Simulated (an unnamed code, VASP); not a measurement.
CdF2: VASP beside the unnamed code

```
Cd F
1.0
     0.00000    2.58641    2.58641
     2.58641    0.00000    2.58641
     2.58641    2.58641    0.00000
Cd F
1 2
Cartesian
  0.0000 0.0000 0.0000
  1.2932 1.2932 1.2932
  3.8796 3.8796 3.8796
```

Change from the starting cell: hydrostatic strain -4.0%.

Alike in both runs: task single point; functional PBE; k mesh 8 × 8 × 8; occupations fermi-dirac, width 0.02 eV; no spin polarisation.

|  | VASP | unnamed code |
| --- | --- | --- |
| version | VASP 6.6.1 | unnamed code |
| potentials or method | VASP PAW PBE potentials, release 64 (Cd, F) | plane waves, PAW |
| plane-wave cutoff (eV) | 520 | 420 |
| valence electrons in the cell | 26 | 34 |

The unnamed code gave:

* gap on the k mesh at the Fermi level (eV): 3.55
* pressure (GPa): 24.7

Q: Which values does VASP return?

A: gap on the k mesh at the Fermi level (eV): 3.51; pressure (GPa): 26.3.

With one functional, cell and mesh, what is left measures potentials, basis and numerics. VASP's potentials hold 26 valence electrons a cell and the unnamed code's 34, so a difference there can come from the potentials and not from the codes.

How long it took:

- unnamed code: 0.92 s of wall time on 2 threads of an Arm Neoverse V1, started by `dft run input.yaml --threads 2 --pin off --max-ram 2211MiB --backend cpu --events-out ev --progress --plain --runs-dir out`.

Each run was timed once on a shared host, so it is rough. A run may also have computed things that aren't shown. The unnamed code was a development build. These times show the scale of the cost.
